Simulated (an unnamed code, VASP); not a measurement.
One calculation of WS2, two programs

The input INCAR:

```
SYSTEM = WS2
PREC     = Accurate       ! precision mode
ENCUT    = 520            ! plane-wave cutoff, eV
EDIFF    = 1E-6           ! SCF threshold, eV
ISMEAR   = 0              ! smearing method
SIGMA    = 0.02           ! smearing width, eV
LREAL    = .FALSE.        ! projectors in reciprocal space
LASPH    = .TRUE.         ! aspherical terms in the spheres
NELM     = 100            ! most SCF steps
ALGO     = Normal         ! electronic algorithm
ISIF     = 2              ! what is computed and relaxed
LWAVE    = .FALSE.        ! write WAVECAR
LCHARG   = .FALSE.        ! write CHGCAR
GGA      = PS             ! functional
IVDW     = 12             ! dispersion correction
NBANDS   = 35             ! bands
```

Contents of KPOINTS:

```
regular mesh
0
G
  12 12 4
  0 0 0
```

The input POSCAR:

```
WS2
1.0
    3.1147449149      0.0000000000      0.0000000000
   -1.5573724574      2.6974482226      0.0000000000
    0.0000000000      0.0000000000     11.7733990136
W S
2 4
Direct
    0.3333333333      0.6666666667      0.7499973290
    0.6666666667      0.3333333333      0.2500026710
    0.3333333333      0.6666666667      0.1164676246
    0.6666666667      0.3333333333      0.6164625732
    0.3333333333      0.6666666667      0.3835374268
    0.6666666667      0.3333333333      0.8835323754
```

Input for the unnamed code:

```yaml
crystal:
  lattice:
    - [3.114591403, 0.0, 0.0]
    - [-1.5572957015, 2.6973152774, 0.0]
    - [0.0, 0.0, 11.7770690599]
  atoms:
    - { symbol: W, position: [0.3333333333, 0.6666666667, 0.7498630965] }
    - { symbol: W, position: [0.6666666667, 0.3333333333, 0.2501369035] }
    - { symbol: S, position: [0.3333333333, 0.6666666667, 0.1166360657] }
    - { symbol: S, position: [0.6666666667, 0.3333333333, 0.6163640561] }
    - { symbol: S, position: [0.3333333333, 0.6666666667, 0.3836359439] }
    - { symbol: S, position: [0.6666666667, 0.3333333333, 0.8833639343] }
basis:
  ecutwfc: 420
kpoints:
  mp_grid: { grid: [12, 12, 4] }
  band_path: { path: [VBM, CBM], npoints: 2 }
hamiltonian:
  xc: pbesol
  dispersion: d3bj
scf:
  occupations: { method: gaussian, width: 0.02 }
output:
  forces: false
  stress: false
  eigenvalues: true
checkpoint:
  read: start.run
  write: ck
  compress: false
  write_wavefunctions: false
  write_every: 100000
```

Alike in both runs: task single point; functional PBEsol; dispersion D3(BJ); k mesh 12 × 12 × 4; occupations gaussian, width 0.02 eV; no spin polarisation.

|  | VASP | unnamed code |
| --- | --- | --- |
| version | VASP 6.6.1 | unnamed code |
| potentials or method | VASP PAW PBE potentials, release 64 (W_sv, S) | scalar-relativistic, plane waves, PAW |
| plane-wave cutoff (eV) | 520 | 420 |
| valence electrons in the cell | 52 | 52 |

```tsv
	VASP	unnamed code	unnamed code less VASP
gap on the k mesh at the Fermi level (eV)	0.68	0.66	-0.020
least direct gap on the mesh (eV)	1.93	1.92	-0.003
```

VASP's potentials were made for PBE, not for PBEsol.

Spin-orbit coupling is off throughout.

Time and hardware:

- unnamed code: 16 s of wall time on 1 thread of an Intel Xeon Platinum 8259CL (Skylake/Cascade Lake), started by `dft run input.yaml --threads 1 --pin off --max-ram 2560MiB --backend cpu --events-out ev --progress --plain --runs-dir out`.

Each run was timed once on a shared host, so it is rough. A run may also have computed things that aren't shown. The unnamed code was a development build.
